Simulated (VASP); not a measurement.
A run of VASP 6.6.1 is set up as follows.

INCAR

```
  ALGO = Normal
  EDIFF = 1E-6
  ENCUT = 500
  GGA = PE
  GGA_COMPAT = F
  ISIF = 2
  ISMEAR = -1
  LASPH = T
  LCHARG = F
  LREAL = F
  LWAVE = F
  NBANDS = 10
  NELM = 120
  PREC = Accurate
  SIGMA = 0.05
```

File KPOINTS:

```
k-points
0
Gamma
  16 16 16
```

The input POSCAR:

```
Cl
1.0
   -1.6335224283      1.6335224283      1.6335224283
    1.6335224283     -1.6335224283      1.6335224283
    1.6335224283      1.6335224283     -1.6335224283
Cl
1
Direct
    0.0000000000      0.0000000000      0.0000000000
```

Potentials or basis: VASP PAW PBE potentials, release 64 (Cl).

Launch:

```sh
$ cat potpaw_PBE.64/Cl/POTCAR > POTCAR
$ mpirun -np 1 vasp_std > vasp.out
```

(1) What does it give for the band gap on the k mesh?

(2) Estimate the pressure.

Answers

(1) zero (an odd number of electrons rules out a gap without spin polarisation).

(2) 10.8 GPa.

Caveat: the cell stands under pressure; an odd number of electrons without spin polarisation forces a metal; a magnetic or distorted state may lie lower.

The PBE single point behind this needed 26 s on one MPI rank of Intel Xeon (Emerald Rapids). The host was shared with other jobs, which can slow a run.
